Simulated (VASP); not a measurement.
# BSbH2 in VASP: single point with PBE+D3(BJ)

Aim: the single point of BSbH2 with PBE+D3(BJ).

Program: VASP 6.6.1. These are calculated values, not measurements. Logs are shortened: lines on timing, memory, paths and dates and some standing lists are left out, and cuts for length are marked.

### 1 The cell of the first run

The cell holds a slab with vacuum, 4 atoms: a = 3.732 Å, b = 3.732 Å, c = 32.000 Å, α = 90.00°, β = 90.00°, γ = 120.00°.

### 2 Single point, PBE+D3(BJ)

File POSCAR:

```
BSbH2
1.0
    3.7316309718      0.0000000000      0.0000000000
   -1.8658154859      3.2316872191      0.0000000000
    0.0000000000      0.0000000000     32.0000000000
B Sb H
1 1 2
Direct
    0.3333333333      0.6666666667      0.5096137039
    0.6666666667      0.3333333333      0.4897426182
    0.3333333333      0.6666666667      0.5473319649
    0.6666666667      0.3333333333      0.4361242131
```

File INCAR.step1:

```
SYSTEM = BSbH2
PREC = Accurate
ENCUT = 420
EDIFF = 1E-6
ISMEAR = 0
SIGMA = 0.02
LREAL = .False.
LASPH = .True.
NELM = 120
ALGO = Normal
ISIF = 2
LWAVE = .False.
LCHARG = .True.
LDIPOL = .True.
IDIPOL = 3
DIPOL = 0.5 0.5 0.496
GGA = PE
IVDW = 12
NBANDS = 18
GGA_COMPAT = .False.
NEDOS = 2001
LORBIT = 11
NELMDL = -8
```

File KPOINTS.step1:

```
Automatic mesh
0
Gamma
  9 9 1
  0 0 0
```

File INCAR.step2:

```
SYSTEM = BSbH2
PREC = Accurate
ENCUT = 420
EDIFF = 1E-6
ISMEAR = -5
SIGMA = 0.02
LREAL = .False.
LASPH = .True.
NELM = 120
ALGO = Normal
ISIF = 2
LWAVE = .False.
LCHARG = .False.
LDIPOL = .True.
IDIPOL = 3
DIPOL = 0.5 0.5 0.496
GGA = PE
IVDW = 12
LORBIT = 11
NEDOS = 2001
ICHARG = 11
GGA_COMPAT = .False.
NELMDL = -8
```

File KPOINTS.step2:

```
Automatic mesh
0
Gamma
  14 14 1
  0 0 0
```

Potentials or basis: VASP PAW PBE potentials, release 64 (B, Sb_d_GW, H).

Run with:

```sh
$ cat potpaw_PBE.64/B/POTCAR potpaw_PBE.64/Sb_d_GW/POTCAR potpaw_PBE.64/H/POTCAR > POTCAR
$ cp INCAR.step1 INCAR
$ cp KPOINTS.step1 KPOINTS
$ mpirun -np 1 vasp_std > vasp.out
$ cp INCAR.step2 INCAR
$ cp KPOINTS.step2 KPOINTS
$ mpirun -np 1 vasp_std > vasp.out
```

OUTCAR:

```text
SYSTEM = BSbH2
   PREC = Accurate
   ENCUT = 420
   EDIFF = 1E-6
   ISMEAR = -5
   LREAL = .False.
   LASPH = .True.
   NELM = 120
   ISIF = 2
   GGA = PE
   IVDW = 12
   LORBIT = 11
   ICHARG = 11
   NELMDL = -8
 IVDW          = 12

 ion  position               nearest neighbor table
   1  0.333  0.667  0.510-   3 1.21   2 2.25   2 2.25   2 2.25
   2  0.667  0.333  0.490-   4 1.72   1 2.25   1 2.25   1 2.25
   3  0.333  0.667  0.547-   1 1.21
   4  0.667  0.333  0.436-   2 1.72

  LATTYP: Found a hexagonal cell.
 ALAT       =     3.7316309718
 C/A-ratio  =     8.5753388376

  Lattice vectors:

 A1 = (   3.7316309718,   0.0000000000,   0.0000000000)
 A2 = (  -1.8658154859,   3.2316872191,   0.0000000000)
 A3 = (   0.0000000000,   0.0000000000,  32.0000000000)

Analysis of symmetry for initial positions (statically):
=====================================================================
 Subroutine PRICEL returns:
 Original cell was already a primitive cell.

 Routine SETGRP: Setting up the symmetry group for a
 hexagonal supercell.

 Subroutine GETGRP returns: Found  6 space group operations
 (whereof  6 operations were pure point group operations)
 out of a pool of 24 trial point group operations.

The static configuration has the point symmetry C_3v.

Analysis of symmetry for dynamics (positions and initial velocities):
=====================================================================
 Subroutine PRICEL returns:
 Original cell was already a primitive cell.

 Routine SETGRP: Setting up the symmetry group for a
 hexagonal supercell.

 Subroutine GETGRP returns: Found  6 space group operations
 (whereof  6 operations were pure point group operations)
 out of a pool of 24 trial point group operations.

The dynamic configuration has the point symmetry C_3v.

 Subroutine INISYM returns: Found  6 space group operations
 (whereof  6 operations are pure point group operations),
 and found     1 'primitive' translations

----------------------------------------------------------------------------------------

                                     Primitive cell

  volume of cell :     385.9029

  direct lattice vectors                    reciprocal lattice vectors
     3.731630972  0.000000000  0.000000000     0.267979339  0.154717943  0.000000000
    -1.865815486  3.231687219  0.000000000     0.000000000  0.309435887  0.000000000
     0.000000000  0.000000000 32.000000000     0.000000000  0.000000000  0.031250000

  length of vectors
     3.731630972  3.731630972 32.000000000     0.309435887  0.309435887  0.031250000

  position of ions in fractional coordinates (direct lattice)
     0.333333333  0.666666667  0.509613704
     0.666666667  0.333333333  0.489742618
     0.333333333  0.666666667  0.547331965
     0.666666667  0.333333333  0.436124213

  ion indices of the primitive-cell ions
   primitive index   ion index
                 1           1
                 2           2
                 3           3
                 4           4

----------------------------------------------------------------------------------------

 KPOINTS: Automatic mesh

Automatic generation of k-mesh.
 Grid dimensions read from file:
 generate k-points for:   14   14    1

 Generating k-lattice:

  Cartesian coordinates                     Fractional coordinates (reciprocal lattice)
     0.019141381  0.011051282  0.000000000     0.071428571 -0.000000000  0.000000000
     0.000000000  0.022102563  0.000000000     0.000000000  0.071428571  0.000000000
     0.000000000  0.000000000  0.031250000     0.000000000  0.000000000  1.000000000

  Length of vectors
     0.022102563  0.022102563  0.031250000

  Shift w.r.t. Gamma in fractional coordinates (k-lattice)
     0.000000000  0.000000000  0.000000000

 TETIRR: Found    105 inequivalent tetrahedra from     1176

 Subroutine IBZKPT returns following result:
 ===========================================

 Found     24 irreducible k-points:

 Following reciprocal coordinates:
            Coordinates               Weight
  0.000000  0.000000  0.000000      1.000000
  0.071429  0.000000  0.000000      6.000000
  0.142857 -0.000000  0.000000      6.000000
  0.214286  0.000000  0.000000      6.000000
  0.285714  0.000000  0.000000      6.000000
  0.357143 -0.000000  0.000000      6.000000
[... 16 lines left out ...]
  0.285714  0.285714  0.000000      6.000000
  0.357143  0.285714  0.000000      6.000000
   k-points           NKPTS =     24   k-points in BZ     NKDIM =     24   number of bands    NBANDS=     14
   number of dos      NEDOS =   2001   number of ions     NIONS =      4
   total plane-waves  NPLWV = 169344
   dimension x,y,z NGX =    28 NGY =   28 NGZ =  216
   dimension x,y,z NGXF=    56 NGYF=   56 NGZF=  432
   ions per type =               1   1   2
   NGX,Y,Z   is equivalent  to a cutoff of  12.47, 12.47, 11.22 a.u.
   NGXF,Y,Z  is equivalent  to a cutoff of  24.95, 24.95, 22.44 a.u.
 SYSTEM =  BSbH2
   PREC   = accura    normal or accurate (medium, high low for compatibility)
   ISTART =      0    job   : 0-new  1-cont  2-samecut
   ICHARG =     11    charge: 1-file 2-atom 10-const
   ISPIN  =      1    spin polarized calculation?
   LNONCOLLINEAR =      F non collinear calculations
   LSORBIT =      F    spin-orbit coupling
   LASPH  =      T    aspherical Exc in radial PAW
   ENCUT  =  420.0 eV  30.87 Ry    5.56 a.u.   6.24  6.24 53.47*2*pi/ulx,y,z
   NELM   =    120;   NELMIN=  2; NELMDL= -8     # of ELM steps
   EDIFF  = 0.1E-05   stopping-criterion for ELM
   LREAL  =      F    real-space projection
   EDIFFG = 0.1E-04   stopping-criterion for IOM
   NSW    =      0    number of steps for IOM
   IBRION =     -1    ionic relax: 0-MD 1-quasi-New 2-CG
   NFREE  =      0    steps in history (QN), initial steepest desc. (CG)
   ISIF   =      2    stress and relaxation
   ISYM   =      2    0-nonsym 1-usesym 2-fastsym
   POTIM  = 0.5000    time-step for ionic-motion
   TEBEG  =    0.0;   TEEND  =   0.0 temperature during run
   PSTRESS=    0.0 pullay stress
   NELECT =      20.0000    total number of electrons
   NUPDOWN=      -1.0000    fix difference up-down
   EMIN   =  10.00;   EMAX   =-10.00  energy-range for DOS
   EFERMI =   0.00;   METHOD = LEGACY
   ISMEAR =    -5;   SIGMA  =   0.02  broadening in eV -4-tet -1-fermi 0-gaus
   EFERMI_NEDOS =   21; number of points for ismear=-14 and -15
   IALGO  =     38    algorithm
   IMIX   =      4    mixing-type and parameters
     AMIX     =   0.40;   BMIX     =  1.00
     AMIX_MAG =   1.60;   BMIX_MAG =  1.00
  volume/ion in A,a.u.               =      96.48       651.05
  Fermi-wavevector in a.u.,A,eV,Ry     =   0.610369  1.153429  5.068848  0.372550
  Thomas-Fermi vector in A             =   1.665904
   LORBIT       =     11    0 simple, 1 ext, 2 COOP (PROOUT), +10 PAW based schemes
   GGA     = PE    functional components
   LHFCALC =     F    Hartree Fock is set to
   AEXX    =    0.0000 exact exchange contribution
   IVDW    =    12    specifies the selected vdW correction
   LEPSILON=     F    determine dielectric tensor
   LRPA    =     F    only Hartree local field effects (RPA)
 non-spin polarized calculation
 Fermi weights with tetrahedron method with Bloechl corrections
  energy-cutoff  :      420.00
  volume of cell :      385.90
 maximum number of plane-waves:      7571
 NGX is ok and might be reduce to    28

 number of electron      20.0000008 magnetization

 dipolmoment           0.000000      0.000000      0.021977 electrons x Angstroem

 Free energy of the ion-electron system (eV)
  ---------------------------------------------------
  ext. energy  EPLUGINS =         0.00000000
  ---------------------------------------------------
  free energy    TOTEN  =       -16.93726168 eV

  energy without entropy =      -16.93726168  energy(sigma->0) =      -16.93726168

 E-fermi :  -3.7843     XC(G=0):  -1.6235

 val. band max:       -3.7857399301   @ k =   0.0000   0.0000   0.0000
 cond. band min:      -1.0986957241   @ k =   0.0000   0.0000   0.0000
 fundamental gap:      2.6870442060
 Fermi energy:        -3.7843077907

 k-point     1 :       0.0000    0.0000    0.0000
  band No.  band energies     occupation
      1     -32.3351      2.00000
      2     -32.2591      2.00000
      3     -32.2591      2.00000
      4     -32.2162      2.00000
      5     -32.2162      2.00000
      6     -15.5483      2.00000
      7     -10.1499      2.00000
      8      -6.2933      2.00000
      9      -3.7858      2.00000
     10      -3.7857      2.00000
     11      -1.0987      0.00000
     12      -0.0566      0.00000
     13       0.6332      0.00000
     14       0.9515      0.00000

 k-point     2 :       0.0714    0.0000    0.0000
  band No.  band energies     occupation
      1     -32.3343      2.00000
      2     -32.2595      2.00000
      3     -32.2589      2.00000
      4     -32.2163      2.00000
      5     -32.2150      2.00000
      6     -15.4862      2.00000
      7     -10.1213      2.00000
      8      -6.2997      2.00000
      9      -4.3175      2.00000
     10      -3.9303      2.00000
[... 362 lines left out ...]
 k-point    24 :       0.3571    0.2857    0.0000
  band No.  band energies     occupation
      1     -32.3167      2.00000
      2     -32.2655      2.00000
      3     -32.2627      2.00000
      4     -32.2062      2.00000
      5     -32.1971      2.00000
      6     -12.9494      2.00000
      7     -11.1587      2.00000
      8      -7.8084      2.00000
      9      -7.3186      2.00000
     10      -6.8257      2.00000
     11       0.4914      0.00000
     12       0.7103      0.00000
     13       2.0420      0.00000
     14       2.7689      0.00000

------------------------ aborting loop because EDIFF is reached ----------------------------------------

 vacuum level on the upper side and lower side of the slab       (xc-potential included)         0.155        -0.169

 Edisp (eV)   -0.38685

 E8    (eV) :    -0.1613

  FORCE on cell =-STRESS in cart. coord.  units (eV):
  Direction    XX          YY          ZZ          XY          YZ          ZX
  --------------------------------------------------------------------------------------
  -------------------------------------------------------------------------------------
  Total      -0.07999    -0.07999    -0.04673     0.00000     0.00000     0.00000
  in kB      -0.33209    -0.33209    -0.19402     0.00000     0.00000     0.00000
  external pressure =       -0.29 kB  Pullay stress =        0.00 kB

 VOLUME and BASIS-vectors are now :
 -----------------------------------------------------------------------------
  energy-cutoff  :      420.00
  volume of cell :      385.90
      direct lattice vectors                 reciprocal lattice vectors
     3.731630972  0.000000000  0.000000000     0.267979339  0.154717943  0.000000000
    -1.865815486  3.231687219  0.000000000     0.000000000  0.309435887  0.000000000
     0.000000000  0.000000000 32.000000000     0.000000000  0.000000000  0.031250000

 POSITION                                       TOTAL-FORCE (eV/Angst)
 -----------------------------------------------------------------------------------
     -0.00000      2.15446     16.30764        -0.000000      0.000000     -0.010989
      1.86582      1.07723     15.67176         0.000000     -0.000000      0.001075
     -0.00000      2.15446     17.51462        -0.000000      0.000000      0.019810
      1.86582      1.07723     13.95597        -0.000000      0.000000     -0.009897
 -----------------------------------------------------------------------------------
    total drift:                               -0.005588      0.003226      0.000242

  FREE ENERGIE OF THE ION-ELECTRON SYSTEM (eV)
  ---------------------------------------------------
  free  energy   TOTEN  =       -17.3241109542 eV

  energy  without entropy=      -17.3241109542  energy(sigma->0) =      -17.32411095

 vacuum level on the upper side and lower side of the slab         1.171         0.841

 total charge

# of ion       s       p       d       f       tot
--------------------------------------------------
    1        0.667   1.203   0.000   0.000   1.870
    2        1.189   1.640  10.071   0.024  12.924
    3        0.599   0.022   0.000   0.000   0.621
    4        0.527   0.011   0.000   0.000   0.537
--------------------------------------------------
tot          2.982   2.875  10.071   0.024  15.952
```

Run time: 3.9 min. Hardware: 1 thread of Intel Xeon Platinum 8259CL at 2.50GHz (Skylake/Cascade Lake), shared host; peak memory 0.48 GiB.

Results:

```
Valence electrons inside the program's atomic spheres : B 1.87; Sb 12.92; H 0.62, 0.54
Dispersion energy per atom                            : -0.097 eV
```

Caveat: spin-orbit coupling is left out, which moves the levels of the heavy elements.
